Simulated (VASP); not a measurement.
# Te2Mo (P6_3/mmc) in VASP: a series of runs, part 2 of 2

VASP 6.6.1. Earlier steps stand in the parts before.

## Step 3: Single point, PBE

File POSCAR:

```
Te2Mo
1.0
    3.5181997508      0.0000000000      0.0000000000
   -1.7590998754      3.0468503597      0.0000000000
    0.0000000000      0.0000000000     13.9736000000
Te Mo
4 2
Direct
    0.3333333333      0.6666666667      0.6210000000
    0.6666666667      0.3333333333      0.1210000000
    0.3333333333      0.6666666667      0.8790000000
    0.6666666667      0.3333333333      0.3790000000
    0.3333333333      0.6666666667      0.2500000000
    0.6666666667      0.3333333333      0.7500000000
```

File INCAR.step1:

```
PREC = Accurate
ENCUT = 520
EDIFF = 1E-7
ISMEAR = -1
SIGMA = 0.05
LREAL = F
LASPH = T
NELM = 100
ALGO = Normal
ISIF = 2
LWAVE = F
LCHARG = T
LMAXMIX = 4
GGA = PE
NBANDS = 35
```

File KPOINTS.step1:

```
regular mesh
0
Gamma
  11 11 3
```

File INCAR.step2:

```
PREC = Accurate
ENCUT = 520
EDIFF = 1E-7
ISMEAR = -5
SIGMA = 0.05
LREAL = F
LASPH = T
NELM = 100
ALGO = Normal
ISIF = 2
LWAVE = F
LCHARG = F
LMAXMIX = 4
GGA = PE
LORBIT = 10
NEDOS = 2001
ICHARG = 11
```

File KPOINTS.step2:

```
regular mesh
0
Gamma
  17 17 5
```

Potentials or basis: VASP PAW PBE potentials, release 64 (Te, Mo_sv).

Started as:

```bash
$ cat potpaw_PBE.64/Te/POTCAR potpaw_PBE.64/Mo_sv/POTCAR > POTCAR
$ cp INCAR.step1 INCAR
$ cp KPOINTS.step1 KPOINTS
$ mpirun -np 1 vasp_std > vasp.out
$ cp INCAR.step2 INCAR
$ cp KPOINTS.step2 KPOINTS
$ mpirun -np 1 vasp_std > vasp.out
```

OUTCAR:

```text
PREC = Accurate
   ENCUT = 520
   EDIFF = 1E-7
   ISMEAR = -5
   LREAL = F
   LASPH = T
   NELM = 100
   ISIF = 2
   GGA = PE
   LORBIT = 10
   ICHARG = 11

 ion  position               nearest neighbor table
   1  0.333  0.667  0.621-   6 2.72   6 2.72   6 2.72   3 3.61
   2  0.667  0.333  0.121-   5 2.72   5 2.72   5 2.72   4 3.61
   3  0.333  0.667  0.879-   6 2.72   6 2.72   6 2.72   1 3.61
   4  0.667  0.333  0.379-   5 2.72   5 2.72   5 2.72   2 3.61
   5  0.333  0.667  0.250-   2 2.72   4 2.72   2 2.72   4 2.72   2 2.72   4 2.72
   6  0.667  0.333  0.750-   1 2.72   3 2.72   1 2.72   3 2.72   1 2.72   3 2.72

  LATTYP: Found a hexagonal cell.
 ALAT       =     3.5181997508
 C/A-ratio  =     3.9718040446

  Lattice vectors:

 A1 = (   3.5181997508,   0.0000000000,   0.0000000000)
 A2 = (  -1.7590998754,   3.0468503597,   0.0000000000)
 A3 = (   0.0000000000,   0.0000000000,  13.9736000000)

Analysis of symmetry for initial positions (statically):
=====================================================================
 Subroutine PRICEL returns:
 Original cell was already a primitive cell.

 Routine SETGRP: Setting up the symmetry group for a
 hexagonal supercell.

 Subroutine GETGRP returns: Found 24 space group operations
 (whereof 12 operations were pure point group operations)
 out of a pool of 24 trial point group operations.

The static configuration has the point symmetry D_3d.
 The point group associated with its full space group is D_6h.

Analysis of symmetry for dynamics (positions and initial velocities):
=====================================================================
 Subroutine PRICEL returns:
 Original cell was already a primitive cell.

 Routine SETGRP: Setting up the symmetry group for a
 hexagonal supercell.

 Subroutine GETGRP returns: Found 24 space group operations
 (whereof 12 operations were pure point group operations)
 out of a pool of 24 trial point group operations.

The dynamic configuration has the point symmetry D_3d.
 The point group associated with its full space group is D_6h.

 Subroutine INISYM returns: Found 24 space group operations
 (whereof 12 operations are pure point group operations),
 and found     1 'primitive' translations

----------------------------------------------------------------------------------------

                                     Primitive cell

  volume of cell :     149.7890

  direct lattice vectors                    reciprocal lattice vectors
     3.518199751  0.000000000  0.000000000     0.284236277  0.164103891  0.000000000
    -1.759099875  3.046850360  0.000000000     0.000000000  0.328207782  0.000000000
     0.000000000  0.000000000 13.973600000     0.000000000  0.000000000  0.071563520

  length of vectors
     3.518199751  3.518199751 13.973600000     0.328207782  0.328207782  0.071563520

  position of ions in fractional coordinates (direct lattice)
     0.333333333  0.666666667  0.621000000
     0.666666667  0.333333333  0.121000000
     0.333333333  0.666666667  0.879000000
     0.666666667  0.333333333  0.379000000
     0.333333333  0.666666667  0.250000000
     0.666666667  0.333333333  0.750000000

  ion indices of the primitive-cell ions
[... 65 lines left out ...]
   total plane-waves  NPLWV =  84672
   dimension x,y,z NGX =    28 NGY =   28 NGZ =  108
   dimension x,y,z NGXF=    56 NGYF=   56 NGZF=  216
   ions per type =               4   2
   NGX,Y,Z   is equivalent  to a cutoff of  13.23, 13.23, 12.85 a.u.
   NGXF,Y,Z  is equivalent  to a cutoff of  26.46, 26.46, 25.70 a.u.
 SYSTEM =  unknown system
   PREC   = accura    normal or accurate (medium, high low for compatibility)
   ISTART =      0    job   : 0-new  1-cont  2-samecut
   ICHARG =     11    charge: 1-file 2-atom 10-const
   ISPIN  =      1    spin polarized calculation?
   LNONCOLLINEAR =      F non collinear calculations
   LSORBIT =      F    spin-orbit coupling
   LASPH  =      T    aspherical Exc in radial PAW
   ENCUT  =  520.0 eV  38.22 Ry    6.18 a.u.   6.54  6.54 25.98*2*pi/ulx,y,z
   NELM   =    100;   NELMIN=  2; NELMDL=  0     # of ELM steps
   EDIFF  = 0.1E-06   stopping-criterion for ELM
   LREAL  =      F    real-space projection
   EDIFFG = 0.1E-05   stopping-criterion for IOM
   NSW    =      0    number of steps for IOM
   IBRION =     -1    ionic relax: 0-MD 1-quasi-New 2-CG
   NFREE  =      0    steps in history (QN), initial steepest desc. (CG)
   ISIF   =      2    stress and relaxation
   ISYM   =      2    0-nonsym 1-usesym 2-fastsym
   POTIM  = 0.5000    time-step for ionic-motion
   TEBEG  =    0.0;   TEEND  =   0.0 temperature during run
   PSTRESS=    0.0 pullay stress
   NELECT =      52.0000    total number of electrons
   NUPDOWN=      -1.0000    fix difference up-down
   EMIN   =  10.00;   EMAX   =-10.00  energy-range for DOS
   EFERMI =   0.00;   METHOD = LEGACY
   ISMEAR =    -5;   SIGMA  =   0.05  broadening in eV -4-tet -1-fermi 0-gaus
   EFERMI_NEDOS =   21; number of points for ismear=-14 and -15
   IALGO  =     38    algorithm
   IMIX   =      4    mixing-type and parameters
     AMIX     =   0.40;   BMIX     =  1.00
     AMIX_MAG =   1.60;   BMIX_MAG =  1.00
  volume/ion in A,a.u.               =      24.96       168.47
  Fermi-wavevector in a.u.,A,eV,Ry     =   1.150578  2.174277 18.011789  1.323829
  Thomas-Fermi vector in A             =   2.287241
   LORBIT       =     10    0 simple, 1 ext, 2 COOP (PROOUT), +10 PAW based schemes
   GGA     = PE    functional components
   LHFCALC =     F    Hartree Fock is set to
   AEXX    =    0.0000 exact exchange contribution
   IVDW    =     0    specifies the selected vdW correction
   LEPSILON=     F    determine dielectric tensor
   LRPA    =     F    only Hartree local field effects (RPA)
 non-spin polarized calculation
 Fermi weights with tetrahedron method with Bloechl corrections
  energy-cutoff  :      520.00
  volume of cell :      149.79
 maximum number of plane-waves:      4095
 NGX is ok and might be reduce to    28

 number of electron      51.9999997 magnetization

 Free energy of the ion-electron system (eV)
  ---------------------------------------------------
  ext. energy  EPLUGINS =         0.00000000
  ---------------------------------------------------
  free energy    TOTEN  =       -35.98753835 eV

  energy without entropy =      -35.98753835  energy(sigma->0) =      -35.98753835

 E-fermi :   8.1676     XC(G=0): -10.4426

 val. band max:        8.1564450723   @ k =   0.0000   0.0000   0.0000
 cond. band min:       8.8877033945   @ k =   0.2353   0.1765   0.0000
 fundamental gap:      0.7312583223
 Fermi energy:         8.1676157870

 k-point     1 :       0.0000    0.0000    0.0000
  band No.  band energies     occupation
      1     -52.6642      2.00000
      2     -52.6641      2.00000
      3     -26.8313      2.00000
      4     -26.8313      2.00000
      5     -26.7078      2.00000
      6     -26.7078      2.00000
[... 805 lines left out ...]
     30       9.7282      0.00000
     31      10.0840      0.00000

 [... further k-points ...]

------------------------ aborting loop because EDIFF is reached ----------------------------------------

  FORCE on cell =-STRESS in cart. coord.  units (eV):
  Direction    XX          YY          ZZ          XY          YZ          ZX
  --------------------------------------------------------------------------------------
  -------------------------------------------------------------------------------------
  Total        2.5102199      2.5102199      3.2193500      0.0000000      0.0000000      0.0000000
  in kB       26.8498843     26.8498843     34.4349018      0.0000000      0.0000000      0.0000000
  external PRESSURE =      29.3782235 kB  Pullay stress =       0.0000000 kB

 VOLUME and BASIS-vectors are now :
 -----------------------------------------------------------------------------
  energy-cutoff  :      520.00
  volume of cell :      149.79
      direct lattice vectors                 reciprocal lattice vectors
     3.518199751  0.000000000  0.000000000     0.284236277  0.164103891  0.000000000
    -1.759099875  3.046850360  0.000000000     0.000000000  0.328207782  0.000000000
     0.000000000  0.000000000 13.973600000     0.000000000  0.000000000  0.071563520

 POSITION                                       TOTAL-FORCE (eV/Angst)
 -----------------------------------------------------------------------------------
     -0.00000      2.03123      8.67761         0.000000      0.000000     -0.189311
      1.75910      1.01562      1.69081        -0.000000     -0.000000     -0.189311
     -0.00000      2.03123     12.28279        -0.000000      0.000000      0.189311
      1.75910      1.01562      5.29599        -0.000000     -0.000000      0.189311
     -0.00000      2.03123      3.49340         0.000000      0.000000      0.000000
      1.75910      1.01562     10.48020        -0.000000     -0.000000      0.000000
 -----------------------------------------------------------------------------------
    total drift:                               -0.000000      0.000000     -0.000000

  FREE ENERGIE OF THE ION-ELECTRON SYSTEM (eV)
  ---------------------------------------------------
  free  energy   TOTEN  =       -35.9875383454 eV

  energy  without entropy=      -35.9875383454  energy(sigma->0) =      -35.98753835

 total charge

# of ion       s       p       d       tot
------------------------------------------
    1        1.386   1.978   0.065   3.429
    2        1.386   1.978   0.065   3.429
    3        1.386   1.978   0.065   3.429
    4        1.386   1.978   0.065   3.429
    5        2.255   6.147   3.992  12.394
    6        2.255   6.147   3.992  12.394
--------------------------------------------------
tot         10.055  20.206   8.242  38.503
```

It took 12 min on 1 thread of Intel Xeon Platinum 8259CL at 2.50GHz (Skylake/Cascade Lake), shared host; peak memory 0.54 GiB.

What came out:

- Valence electrons inside the program's atomic spheres: Te 3.43; Mo 12.39

Levels at points of the mesh, in eV from the valence-band top:
```csv
k point,band 22,band 23,band 24,band 25,band 26,band 27,band 28,band 29,band 30,band 31
"(0.00, 0.00, 0.00)",-1.06,-1.03,-1.03,-0.32,0.00,2.90,2.90,3.03,3.04,3.13
```

Caveat: spin-orbit coupling is left out, which moves the levels of the heavy elements; this functional lacks dispersion, which binds layers or chains, so the pressure and a relaxed spacing across them are unreliable.
